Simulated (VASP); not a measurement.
Runs of VASP 6.6.1 on HfO2. The structure is that of space group Pmm2 (No. 25), or close to it. The cells are those of the table. 

```tsv
cell	gap on the mesh (eV)	pressure (GPa)	largest force (eV/Å)
a = 3.604, b = 3.604, c = 12.528 Å, 12 atoms	none	-7.5	2.66
a = 3.604, b = 3.604, c = 11.528 Å, 12 atoms	none	-9.5	4.56
a = 3.604, b = 3.604, c = 12.028 Å, 12 atoms	none	-8.4	2.71
a = 3.604, b = 3.604, c = 13.528 Å, 12 atoms	none	(a)	2.36
```

Alike in all rows: task single point; level PBE; potentials or basis VASP PAW PBE potentials, release 64 (Hf_pv, O); no spin polarisation; k mesh 6 × 6 × 2; cutoff (eV) 520; smearing gaussian 0.05 eV.

Problem. Estimate the missing entries.

Solution. (a) -6.3.

Caveats: spin-orbit coupling is left out, which moves the levels of the heavy elements; forces of over 1 eV/Å act on the atoms, so gaps and moduli don't describe the material at rest; the stress differs along the axes, from -12 to -3 GPa (at least some runs); the stress differs along the axes, from -22 to 1 GPa (at least some runs); the stress differs along the axes, from -16 to -1 GPa (at least some runs); the cell stands under tension (at least some runs).

A k mesh can miss the band edges, and the runs leave out spin-orbit coupling on Hf.

A gap of «none» marks levels without a gap at the run's occupations.

Cost: 4 timed runs behind this (PBE single point; inputs of 12 atoms) took 4.4 to 9.4 min of wall time each, on one MPI rank of AMD EPYC 9R45 (Zen 5) or Intel Xeon Platinum 8488C (Sapphire Rapids). Launch command: `mpirun -np 1 vasp_std > vasp.out`. The hosts were shared, so the times are rough.
